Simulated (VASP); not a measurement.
# CoO (P6_3mc) in VASP: notebook

Runs on CoO. Level: PBE+U. Tasks: relaxation of cell and atoms, single point.

Program: VASP 6.6.1. These are calculated values, not measurements. Logs are shortened: lines on timing, memory, paths and dates and some standing lists are left out, and cuts for length are marked.

## Step 1: The cell of the first run

The structure is hexagonal, space group P6_3mc (No. 186). Conventional cell: a = 3.285 Å, b = 3.285 Å, c = 5.295 Å, α = 90.00°, β = 90.00°, γ = 120.00°. Co (site symmetry 3m) has 4 O at 1.98 to 2.01 Å within 2.6 Å. Within 2.6 Å of O (site symmetry 3m) lie 4 Co at 1.98 to 2.01 Å.

## Step 2: Relaxation of cell and atoms, PBE+U, collinear spin, antiferromagnetic start

INCAR

```
  PREC = Accurate
  ENCUT = 600
  EDIFF = 1E-7
  ISMEAR = 0
  SIGMA = 0.02
  LREAL = False
  LASPH = True
  NELM = 200
  ALGO = Normal
  ISIF = 3
  LWAVE = False
  LCHARG = False
  ISPIN = 2
  MAGMOM = -2.67 2.67 0 0
  LORBIT = 11
  LMAXMIX = 4
  LDAU = True
  LDAUTYPE = 2
  LDAUL = 2 -1
  LDAUU = 3.32 0
  LDAUJ = 0 0
  LDAUPRINT = 1
  GGA = PE
  IBRION = 2
  NSW = 100
  EDIFFG = -0.005
  GGA_COMPAT = False
  NELMIN = 4
```

KPOINTS

```
regular mesh
0
Gamma
  12 12 6
```

POSCAR

```
CoO
1.0
    3.2853145538      0.0000000000      0.0000000000
   -1.6426572770      2.8451658630      0.0000000000
    0.0000000000      0.0000000000      5.2946822873
Co O
2 2
Direct
    0.0000000000      0.0000000000      0.0005739544
    0.3333333333      0.6666666667      0.5005739130
    0.0000000000      0.0000000000      0.3744265692
    0.3333333333      0.6666666667      0.8744265635
```

Potentials or basis: VASP PAW PBE potentials, release 64 (Co, O).

Launch:

```
cat potpaw_PBE.64/Co/POTCAR potpaw_PBE.64/O/POTCAR > POTCAR
mpirun -np 1 vasp_std > vasp.out
```

OUTCAR:

```text
PREC = Accurate
   ENCUT = 600
   EDIFF = 1E-7
   ISMEAR = 0
   LREAL = False
   LASPH = True
   NELM = 200
   ISIF = 3
   ISPIN = 2
   LORBIT = 11
   GGA = PE
   IBRION = 2
   NSW = 100
   EDIFFG = -0.005
   NELMIN = 4

 ion  position               nearest neighbor table
   1  0.000  0.000  0.001-   3 1.98   4 2.01   4 2.01   4 2.01
   2  0.333  0.667  0.501-   4 1.98   3 2.01   3 2.01   3 2.01
   3  0.000  0.000  0.374-   1 1.98   2 2.01   2 2.01   2 2.01
   4  0.333  0.667  0.874-   2 1.98   1 2.01   1 2.01   1 2.01

  LATTYP: Found a hexagonal cell.
 ALAT       =     3.2853145538
 C/A-ratio  =     1.6116211098

  Lattice vectors:

 A1 = (   3.2853145538,   0.0000000000,   0.0000000000)
 A2 = (  -1.6426572770,   2.8451658630,   0.0000000000)
 A3 = (   0.0000000000,   0.0000000000,   5.2946822873)

Analysis of symmetry for initial positions (statically):
=====================================================================
 Subroutine PRICEL returns:
 Original cell was already a primitive cell.

 Routine SETGRP: Setting up the symmetry group for a
 hexagonal supercell.

 Subroutine GETGRP returns: Found 12 space group operations
 (whereof  6 operations were pure point group operations)
 out of a pool of 24 trial point group operations.

The static configuration has the point symmetry C_3v.
 The point group associated with its full space group is C_6v.

Analysis of symmetry for dynamics (positions and initial velocities):
=====================================================================
 Subroutine PRICEL returns:
 Original cell was already a primitive cell.

 Routine SETGRP: Setting up the symmetry group for a
 hexagonal supercell.

 Subroutine GETGRP returns: Found 12 space group operations
 (whereof  6 operations were pure point group operations)
 out of a pool of 24 trial point group operations.

The dynamic configuration has the point symmetry C_3v.
 The point group associated with its full space group is C_6v.

Analysis of structural, dynamic, and magnetic symmetry:
=====================================================================
 Subroutine PRICEL returns:
 Original cell was already a primitive cell.

 Routine SETGRP: Setting up the symmetry group for a
 hexagonal supercell.

 Subroutine GETGRP returns: Found 12 space group operations
 (whereof  6 operations were pure point group operations)
 out of a pool of 24 trial point group operations.

The overall configuration has the point symmetry C_3v.
 The point group associated with its full space group is C_6v.

 Subroutine INISYM returns: Found 12 space group operations
 (whereof  6 operations are pure point group operations),
 and found     1 'primitive' translations

----------------------------------------------------------------------------------------

                                     Primitive cell

  volume of cell :      49.4908

  direct lattice vectors                    reciprocal lattice vectors
     3.285314554  0.000000000  0.000000000     0.304384857  0.175736679  0.000000000
    -1.642657277  2.845165863  0.000000000     0.000000000  0.351473358  0.000000000
     0.000000000  0.000000000  5.294682287     0.000000000  0.000000000  0.188868745
[... 135 lines left out ...]

 number of electron      29.9999997 magnetization       0.0000001

 Free energy of the ion-electron system (eV)
  ---------------------------------------------------
  ext. energy  EPLUGINS =         0.00000000
  ---------------------------------------------------
  free energy    TOTEN  =       -24.43727223 eV

  energy without entropy =      -24.43727223  energy(sigma->0) =      -24.43727223

------------------------ aborting loop because EDIFF is reached ----------------------------------------

  FORCE on cell =-STRESS in cart. coord.  units (eV):
  Direction    XX          YY          ZZ          XY          YZ          ZX
  --------------------------------------------------------------------------------------
  -------------------------------------------------------------------------------------
  Total       -0.5389343     -0.5389343     -0.5825906      0.0000000      0.0000000      0.0000000
  in kB      -17.4470471    -17.4470471    -18.8603437      0.0000000      0.0000000      0.0000000
  external PRESSURE =     -17.9181460 kB  Pullay stress =       0.0000000 kB
[... 209 lines left out ...]
  FREE ENERGIE OF THE ION-ELECTRON SYSTEM (eV)
  ---------------------------------------------------
  free  energy   TOTEN  =       -24.4413322946 eV

  energy  without entropy=      -24.4413322946  energy(sigma->0) =      -24.44133229

atom =   1  type =  1  l = 2

 onsite density matrix

spin component  1

  0.4116 -0.0000  0.0000 -0.4009  0.0000
 -0.0000  0.6644  0.0000 -0.0000 -0.4009
  0.0000  0.0000  0.1358 -0.0000 -0.0000
 -0.4009 -0.0000 -0.0000  0.6644  0.0000
  0.0000 -0.4009 -0.0000  0.0000  0.4116

spin component  2

  0.9802  0.0000  0.0000  0.0084  0.0000
  0.0000  0.9709 -0.0000 -0.0000  0.0084
  0.0000 -0.0000  0.9843  0.0000 -0.0000
  0.0084 -0.0000  0.0000  0.9709 -0.0000
  0.0000  0.0084 -0.0000 -0.0000  0.9802

 occupancies and eigenvectors

  o =  0.1177  v = -0.5307 -0.4452  0.0000 -0.3891 -0.6072  0.0000  0.0000  0.0000  0.0000  0.0000      0.0000  0.0000  0.0000  0.0000  0.0000  0.0000  0.0000  0.0000  0.0000  0.0000
  o =  0.1177  v =  0.6072 -0.3891 -0.0000  0.4452 -0.5307  0.0000  0.0000  0.0000  0.0000  0.0000      0.0000  0.0000  0.0000  0.0000  0.0000  0.0000  0.0000  0.0000  0.0000  0.0000
  o =  0.1358  v =  0.0000 -0.0000  1.0000  0.0000 -0.0000  0.0000  0.0000  0.0000  0.0000  0.0000      0.0000  0.0000  0.0000  0.0000  0.0000  0.0000  0.0000  0.0000  0.0000  0.0000
  o =  0.9583  v =  0.3891 -0.6073  0.0000 -0.5306  0.4453  0.0000  0.0000  0.0000  0.0000  0.0000      0.0000  0.0000  0.0000  0.0000  0.0000  0.0000  0.0000  0.0000  0.0000  0.0000
  o =  0.9583  v = -0.4453 -0.5306 -0.0000  0.6073  0.3891  0.0000  0.0000  0.0000  0.0000  0.0000      0.0000  0.0000  0.0000  0.0000  0.0000  0.0000  0.0000  0.0000  0.0000  0.0000
  o =  0.9660  v =  0.0000  0.0000  0.0000  0.0000  0.0000 -0.3339  0.6489  0.0000  0.5670 -0.3821      0.0000  0.0000  0.0000  0.0000  0.0000  0.0000  0.0000  0.0000  0.0000  0.0000
  o =  0.9660  v =  0.0000  0.0000  0.0000  0.0000  0.0000  0.3821  0.5670 -0.0000 -0.6489 -0.3339      0.0000  0.0000  0.0000  0.0000  0.0000  0.0000  0.0000  0.0000  0.0000  0.0000
  o =  0.9843  v =  0.0000  0.0000  0.0000  0.0000  0.0000  0.0000 -0.0000 -1.0000  0.0000 -0.0000      0.0000  0.0000  0.0000  0.0000  0.0000  0.0000  0.0000  0.0000  0.0000  0.0000
  o =  0.9852  v =  0.0000  0.0000  0.0000  0.0000  0.0000 -0.5670 -0.3821 -0.0000 -0.3339 -0.6489      0.0000  0.0000  0.0000  0.0000  0.0000  0.0000  0.0000  0.0000  0.0000  0.0000
  o =  0.9852  v =  0.0000  0.0000  0.0000  0.0000  0.0000 -0.6489  0.3339 -0.0000 -0.3821  0.5670      0.0000  0.0000  0.0000  0.0000  0.0000  0.0000  0.0000  0.0000  0.0000  0.0000

atom =   2  type =  1  l = 2

 onsite density matrix

spin component  1

  0.9802 -0.0000  0.0000 -0.0084  0.0000
 -0.0000  0.9709  0.0000 -0.0000 -0.0084
  0.0000  0.0000  0.9843 -0.0000 -0.0000
 -0.0084 -0.0000 -0.0000  0.9709  0.0000
  0.0000 -0.0084 -0.0000  0.0000  0.9802

spin component  2

  0.4116  0.0000  0.0000  0.4009  0.0000
  0.0000  0.6644 -0.0000 -0.0000  0.4009
  0.0000 -0.0000  0.1358  0.0000 -0.0000
  0.4009 -0.0000  0.0000  0.6644 -0.0000
  0.0000  0.4009 -0.0000 -0.0000  0.4116

 occupancies and eigenvectors

  o =  0.1177  v =  0.0000  0.0000  0.0000  0.0000  0.0000 -0.5307  0.4453  0.0000  0.3891 -0.6072      0.0000  0.0000  0.0000  0.0000  0.0000  0.0000  0.0000  0.0000  0.0000  0.0000
  o =  0.1177  v =  0.0000  0.0000  0.0000  0.0000  0.0000  0.6072  0.3891 -0.0000 -0.4453 -0.5307      0.0000  0.0000  0.0000  0.0000  0.0000  0.0000  0.0000  0.0000  0.0000  0.0000
  o =  0.1358  v =  0.0000  0.0000  0.0000  0.0000  0.0000  0.0000  0.0000  1.0000 -0.0000 -0.0000      0.0000  0.0000  0.0000  0.0000  0.0000  0.0000  0.0000  0.0000  0.0000  0.0000
  o =  0.9583  v =  0.0000  0.0000  0.0000  0.0000  0.0000  0.3891  0.6073  0.0000  0.5306  0.4453      0.0000  0.0000  0.0000  0.0000  0.0000  0.0000  0.0000  0.0000  0.0000  0.0000
  o =  0.9583  v =  0.0000  0.0000  0.0000  0.0000  0.0000 -0.4453  0.5306 -0.0000 -0.6073  0.3891      0.0000  0.0000  0.0000  0.0000  0.0000  0.0000  0.0000  0.0000  0.0000  0.0000
  o =  0.9660  v = -0.3339 -0.6489  0.0000 -0.5670 -0.3821  0.0000  0.0000  0.0000  0.0000  0.0000      0.0000  0.0000  0.0000  0.0000  0.0000  0.0000  0.0000  0.0000  0.0000  0.0000
  o =  0.9660  v =  0.3821 -0.5670 -0.0000  0.6489 -0.3339  0.0000  0.0000  0.0000  0.0000  0.0000      0.0000  0.0000  0.0000  0.0000  0.0000  0.0000  0.0000  0.0000  0.0000  0.0000
  o =  0.9843  v =  0.0000  0.0000 -1.0000 -0.0000 -0.0000  0.0000  0.0000  0.0000  0.0000  0.0000      0.0000  0.0000  0.0000  0.0000  0.0000  0.0000  0.0000  0.0000  0.0000  0.0000
  o =  0.9852  v = -0.5670  0.3821 -0.0000  0.3338 -0.6489  0.0000  0.0000  0.0000  0.0000  0.0000      0.0000  0.0000  0.0000  0.0000  0.0000  0.0000  0.0000  0.0000  0.0000  0.0000
  o =  0.9852  v = -0.6489 -0.3338 -0.0000  0.3821  0.5670  0.0000  0.0000  0.0000  0.0000  0.0000      0.0000  0.0000  0.0000  0.0000  0.0000  0.0000  0.0000  0.0000  0.0000  0.0000

--------------------------------------- Ionic step        7  -------------------------------------------

 number of electron      29.9999996 magnetization       0.0000002

 Free energy of the ion-electron system (eV)
  ---------------------------------------------------
  ext. energy  EPLUGINS =         0.00000000
  ---------------------------------------------------
  free energy    TOTEN  =       -24.44134253 eV

  energy without entropy =      -24.44134253  energy(sigma->0) =      -24.44134253

 E-fermi :   4.7151     XC(G=0): -10.7490

 val. band max:        4.6370900176   @ k =   0.0000   0.0000   0.5000
 cond. band min:       5.8423627241   @ k =   0.0000   0.0000   0.0000
 fundamental gap:      1.2052727065
 Fermi energy:         4.7150941269

 spin component 1

 k-point     1 :       0.0000    0.0000    0.0000
  band No.  band energies     occupation
      1     -13.6289      1.00000
      2     -13.0086      1.00000
      3      -1.0051      1.00000
      4      -1.0051      1.00000
      5      -0.8891      1.00000
      6      -0.3666      1.00000
[... 1082 lines left out ...]
  FREE ENERGIE OF THE ION-ELECTRON SYSTEM (eV)
  ---------------------------------------------------
  free  energy   TOTEN  =       -24.4413425312 eV

  energy  without entropy=      -24.4413425312  energy(sigma->0) =      -24.44134253

 reached required accuracy - stopping structural energy minimisation

 total charge

# of ion       s       p       d       tot
------------------------------------------
    1        0.341   0.407   7.150   7.898
    2        0.341   0.407   7.150   7.898
    3        1.543   3.464   0.000   5.007
    4        1.543   3.464   0.000   5.007
--------------------------------------------------
tot          3.768   7.742  14.299  25.810

 magnetization (x)

# of ion       s       p       d       tot
------------------------------------------
    1       -0.015  -0.041  -2.597  -2.653
    2        0.015   0.041   2.597   2.653
    3        0.007   0.079   0.000   0.086
    4       -0.007  -0.079   0.000  -0.086
--------------------------------------------------
tot          0.000   0.000   0.000   0.000
```

Wall time 6.3 min (1 thread of Intel Xeon 6975P-C (Granite Rapids), shared host); peak memory 0.3 GiB.

What came out:

| Property | Result |
| --- | --- |
| Free energy | -24.4413 eV |
| Relaxed volume | 12.20 Å³/atom |
| Relaxed cell | a = 3.271 Å, b = 3.271 Å, c = 5.265 Å, α = 90.00°, β = 90.00°, γ = 120.00° |
| Space group after relaxing (to 0.1 Å) | P6_3mc (No. 186) |
| Energy gained by relaxing | 1.0 meV/atom |
| Ionic steps | 7 |
| Pressure after relaxing | 0.0 GPa |
| Band gap on the k mesh | 1.21 eV (least direct gap 1.30 eV) |
| Net moment | 0.00 μB per cell |
| Site moments | Co -2.65, +2.65; O +0.09, -0.09 μB |
| Valence electrons inside the program's atomic spheres | Co 7.90; O 5.01 |

Step by step:
| step | energy change (eV) | largest force (eV/Å) | pressure (GPa) | volume (Å³) |
| --- | --- | --- | --- | --- |
| 1 | 0.0000 | 0.0141 | -1.79 | 49.49 |
| 2 | -0.0034 | 0.0033 | 0.75 | 48.51 |
| 3 | -0.0040 | 0.0064 | 0.00 | 48.78 |
| 4 | -0.0040 | 0.0063 | 0.05 | 48.77 |
| 5 | -0.0041 | 0.0040 | -0.02 | 48.79 |
| 6 | -0.0041 | 0.0028 | -0.05 | 48.80 |
| 7 | -0.0041 | 0.0019 | -0.02 | 48.79 |

Final structure:
```
Co O
1.0
     3.27118    0.00000    0.00000
    -1.63559    2.83292    0.00000
     0.00000    0.00000    5.26519
Co O
2 2
Direct
  0.00000 0.00000 0.00034
  0.33333 0.66667 0.50034
  0.00000 0.00000 0.37466
  0.33333 0.66667 0.87466
```

Eigenvalues of the final occupation matrices:
```
    site  spin  trace               eigenvalues
site 1 d     1   2.29  0.12 0.12 0.14 0.96 0.96
site 1 d     2   4.89  0.97 0.97 0.98 0.99 0.99
site 2 d     1   4.89  0.97 0.97 0.98 0.99 0.99
site 2 d     2   2.29  0.12 0.12 0.14 0.96 0.96
```

A k mesh can miss the band edges. The state reached can hang on the start; a lower one may exist.

(Continued in part 2 of 3.)
